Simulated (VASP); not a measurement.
## CdTe: single point with r2SCAN

The system is CdTe, a slab with vacuum.

```
Cd Te
1.0
     4.69362    0.00000    0.00000
    -2.34681    4.06479    0.00000
     0.00000    0.00000   24.60000
Cd Te
1 1
Cartesian
  0.0000 2.7099 7.9970
  2.3468 1.3549 8.4030
```

```
Program                : VASP 6.6.1
Task                   : single point
Functional             : r2SCAN
Potentials or basis    : VASP PAW PBE potentials, release 64 (Cd, Te)
Cutoff                 : 440 eV
k mesh                 : 6 × 6 × 1
Occupations            : gaussian, width 0.01 eV
Spin                   : no spin polarisation
Dipole correction      : yes
Further INCAR settings : ALGO = Normal; EDIFF = 1e-06; NBANDS = 16
```

```yaml
Band_gap_on_the_k_mesh: 1.65 eV
```

Forces in eV/Å, atoms in the order of the input:
```
Cd   0.000  0.000 -0.002
Te   0.000  0.000  0.002
```

Levels at points of the mesh, in eV from the valence-band top:
```csv
k point,band 6,band 7,band 8,band 9,band 10,band 11,band 12,band 13
"(0.00, 0.00, 0.00)",-7.80,-1.23,0.00,0.00,1.65,4.82,5.64,5.80
"(0.50, 0.00, 0.00)",-7.53,-3.73,-1.15,-0.26,3.02,4.02,6.96,7.42
```

It took 4.9 min on 1 thread of Intel Xeon 8481C (shared host), peak memory 0.48 GiB.

Caveat: the PAW data sets were made with another functional, which shifts forces and pressure a little; spin-orbit coupling is left out, which moves the levels of the heavy elements.
